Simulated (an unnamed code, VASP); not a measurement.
# AlN in VASP and in the unnamed code

```
Al N
1.0
     3.12989    0.00000   -0.46948
    -1.56494    2.71056    0.23474
    -0.75254    0.00000    4.81628
Al N
2 2
Direct
  0.33333 0.66667 0.00173
  0.66667 0.33333 0.50173
  0.33333 0.66667 0.38327
  0.66667 0.33333 0.88327
```

Change from the starting cell: engineering shear strain xz -0.3000, normal strain along z -0.0400.

Alike in both runs: task relaxation of the atoms; functional PBE; k mesh 9 × 9 × 6; occupations gaussian, width 0.05 eV; no spin polarisation.

|  | VASP | unnamed code |
| --- | --- | --- |
| version | VASP 6.6.1 | unnamed code |
| potentials or method | VASP PAW PBE potentials, release 64 (Al, N) | scalar-relativistic, plane waves, PAW |
| plane-wave cutoff (eV) | 520 | 520 |
| valence electrons in the cell | 16 | 16 |

|  | VASP | unnamed code | unnamed code less VASP |
| --- | --- | --- | --- |
| gap on the k mesh at the Fermi level, each at its own relaxed structure (eV) | 2.30 | 2.30 | -0.005 |

The unnamed code's warnings: stress scf threshold loose.

Time and hardware:

- unnamed code: 82 s of wall time on 1 thread of an Arm Neoverse N1, started by `dft run input.yaml --threads 1 --pin off --max-ram 2048MiB --backend cpu --events-out ev --progress --plain --runs-dir out`.

Each time is that of a single run on a shared host, so it is rough. The unnamed code's time covers its whole relaxation, of 5 steps. The unnamed code was a development build. These times show the scale of the cost.
